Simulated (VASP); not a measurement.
Ba: single point with PBEsol

Ba:

```
CELL_PARAMETERS angstrom
0.00000 3.08145 3.08145
3.08145 0.00000 3.08145
3.08145 3.08145 0.00000
ATOMIC_POSITIONS crystal
Ba 0.00000 0.00000 0.00000
```

This isn't the form of Ba at room conditions, which is bcc.

```json
{
  "Program": "VASP 6.6.1",
  "Task": "single point",
  "Functional": "PBEsol",
  "Potentials or basis": "VASP PAW PBE potentials, release 64 (Ba_sv)",
  "Cutoff": "500 eV",
  "k mesh": "12 × 12 × 12",
  "Occupations": "gaussian, width 0.1 eV",
  "Spin": "no spin polarisation"
}
```

```
Pressure               : 0.1 GPa
Band gap on the k mesh : zero (bands 5 and 6 overlap by 0.41 eV)
```

Levels at points of the mesh, in eV from the Fermi level:
| k point | band 2 | band 3 | band 4 | band 5 | band 6 | band 7 | band 8 | band 9 |
| --- | --- | --- | --- | --- | --- | --- | --- | --- |
| (0.00, 0.00, 0.00) | -13.63 | -13.63 | -13.63 | -2.84 | 1.84 | 1.84 | 1.84 | 3.56 |
| (0.50, 0.00, 0.00) | -14.23 | -13.71 | -13.71 | -1.01 | 1.29 | 1.68 | 1.68 | 4.88 |
| (0.50, 0.50, 0.00) | -14.19 | -13.84 | -13.84 | -0.91 | -0.26 | 2.37 | 4.91 | 5.29 |

It took 18 s on 1 thread of Intel Xeon 8481C, on a shared host, peak memory 0.2 GiB.

Caveat: the PAW data sets were made with another functional, which shifts forces and pressure a little; spin-orbit coupling is left out, which moves the levels of the heavy elements.
